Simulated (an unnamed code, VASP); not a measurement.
# One calculation of Sn, two programs

```
Sn
1.0
     0.00000    3.23808    3.23808
     3.23808    0.00000    3.23808
     3.23808    3.23808    0.00000
Sn
2
Direct
  0.50000 0.50000 0.50000
  0.75000 0.75000 0.75000
```

Alike in both runs: task single point; functional LDA; k mesh 9 × 9 × 9; occupations fermi-dirac, width 0.1 eV; no spin polarisation.

|  | VASP | unnamed code |
| --- | --- | --- |
| version | VASP 6.6.1 | unnamed code |
| potentials or method | VASP PAW LDA potentials, release 64 (Sn_d), cutoff 520 eV | plane waves (500 eV) with PAW, scalar-relativistic |
| valence electrons in the cell | 28 | 28 |

|  | VASP | unnamed code | unnamed code less VASP |
| --- | --- | --- | --- |
| pressure (GPa) | 0.0 | 0.0 | -0.02 |

LDA's correlation is that of Perdew and Zunger in VASP and of Perdew and Wang (1992) in the unnamed code.

Run times:

- unnamed code: 0.81 s of wall time on 2 threads of an Intel Xeon 6975P-C (Granite Rapids), started by `dft run input.yaml --threads 2 --pin off --max-ram 5120MiB --backend cpu --events-out ev --progress --plain --runs-dir out`.

Each time is that of a single run on a shared host, so it is rough. A run may also have computed things that aren't shown. The unnamed code was a development build. These times show the scale of the cost.
